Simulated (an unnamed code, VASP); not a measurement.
Two plane-wave programs on GaF

INCAR

```
SYSTEM = GaF
  PREC = Accurate
  ENCUT = 520
  EDIFF = 1E-6
  ISMEAR = -1
  SIGMA = 0.05
  LREAL = .FALSE.
  LASPH = .TRUE.
  NELM = 100
  ALGO = Normal
  ISIF = 2
  LWAVE = .FALSE.
  LCHARG = .FALSE.
  GGA = PE
  NBANDS = 17
```

Contents of KPOINTS:

```
regular mesh
0
G
  8 8 8
  0 0 0
```

File POSCAR:

```
GaF
1.0
    0.0000000000      2.8462400000      2.8462400000
    2.8462400000      0.0000000000      2.8462400000
    2.8462400000      2.8462400000      0.0000000000
Ga F
1 1
Direct
    0.2455080000      0.2565900000      0.2613410000
   -0.0041280000      0.0133460000     -0.0016350000
```

Contents of input.yaml:

```yaml
crystal:
  lattice:
    - [0.0, 2.84624, 2.84624]
    - [2.84624, 0.0, 2.84624]
    - [2.84624, 2.84624, 0.0]
  atoms:
    - { symbol: Ga, position: [0.245508, 0.25659, 0.261341] }
    - { symbol: F, position: [-0.004128, 0.013346, -0.001635] }
hamiltonian:
  xc: pbe
  pseudopotentials: { kind: paw, paw: { folder: soft_1 } }
kpoints:
  mp_grid: { grid: [8, 8, 8] }
scf:
  occupations: { method: fermi_dirac, width: 0.05 }
output:
  forces: true
  stress: true
  eigenvalues: true
```

Change from the starting cell: atoms moved at random, drawn with an rms of 0.05 Å.

Alike in both runs: task single point; functional PBE; k mesh 8 × 8 × 8; occupations fermi-dirac, width 0.05 eV; no spin polarisation.

```csv
,VASP,unnamed code
version,VASP 6.6.1,unnamed code
potentials or method,"VASP PAW PBE potentials, release 64 (Ga_d, F)",unnamed-code PAW soft_1
plane-wave cutoff (eV),520,420
valence electrons in the cell,20,20
```

The unnamed code gave:

| Item | Value |
| --- | --- |
| gap on the k mesh at the Fermi level (eV) | 2.27 |
| least direct gap on the mesh (eV) | 2.28 |
| pressure (GPa) | 0.0 |
| rms of the force components (eV/Å) | 0.005 |

What did VASP give for the same quantities?

gap on the k mesh at the Fermi level (eV): 2.27; least direct gap on the mesh (eV): 2.28; pressure (GPa): -0.1; rms of the force components (eV/Å): 0.006.

Atom by atom the forces differ by 0.001 eV/Å (rms over components). With one functional, cell and mesh, what is left measures potentials, basis and numerics.

Run times:

|  | VASP | unnamed code |
| --- | --- | --- |
| wall time | not given | 12 s |
| run on | 1 core | 2 threads |
| processor | Intel Xeon Platinum 8488C (Sapphire Rapids) | Arm Neoverse V1 |
| launch command | `mpirun -np 1 vasp_std > vasp.out` | `dft run input.yaml --threads 2 --pin off --max-ram 5632MiB --backend cpu --events-out ev --progress --plain --runs-dir out` |

Each time is that of a single run on a shared host, so it is rough. A run may also have computed things that aren't shown. The unnamed code was a development build.
